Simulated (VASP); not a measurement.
A run of VASP 6.6.1 is set up as follows.

Contents of POSCAR:

```
TaN
1.0
    2.7323076900      0.0000000000      0.0000000000
    0.0000000000      2.7323076900      0.0000000000
    0.0000000000      0.0000000000      2.7323076900
Ta N
1 1
Direct
    0.0000000000      0.0000000000      0.0000000000
    0.5000000000      0.5000000000      0.5000000000
```

The input INCAR.step1:

```
ALGO = Normal
EDIFF = 1E-5
ENCUT = 520
GGA = PE
ISIF = 2
ISMEAR = -1
LASPH = True
LREAL = False
LWAVE = True
NBANDS = 15
NELM = 60
PREC = Accurate
SIGMA = 0.05
```

The input INCAR.step2:

```
AEXX = 0.1
ALGO = Normal
EDIFF = 1E-6
ENCUT = 520
ISIF = 2
ISMEAR = -1
ISTART = 1
LASPH = True
LCHARG = True
LELF = True
LHFCALC = True
LMIXTAU = True
LREAL = False
LVHAR = True
LWAVE = False
METAGGA = R2SCAN
NBANDS = 15
NELM = 60
PREC = Accurate
PRECFOCK = Normal
SIGMA = 0.05
```

The input KPOINTS:

```
k-points
0
Gamma
  5 5 5
```

Potentials or basis: VASP PAW PBE potentials, release 64 (Ta_pv, N).

The run is started by

```sh
$ cat potpaw_PBE.64/Ta_pv/POTCAR potpaw_PBE.64/N/POTCAR > POTCAR
$ cp INCAR.step1 INCAR
$ mpirun -np 1 vasp_std > vasp.out
$ cp INCAR.step2 INCAR
$ mpirun -np 1 vasp_std > vasp.out
```

(1) Estimate the band gap on the k mesh.

(2) What does it give for the pressure?

## Answers

(1) zero (bands 8 and 9 overlap by 7.09 eV).

(2) 1.6 GPa.

Caveat: the k points lie up to 0.46 Å⁻¹ apart, too coarse for converged energies and pressures of a metal; the PAW data sets were made with another functional, which shifts forces and pressure a little; spin-orbit coupling is left out, which moves the levels of the heavy elements.

The r2SCANh single point behind this (2 atoms in its input) took 7.5 min of wall time on one MPI rank of Intel Xeon 8259CL. The host was shared, so the time is rough.
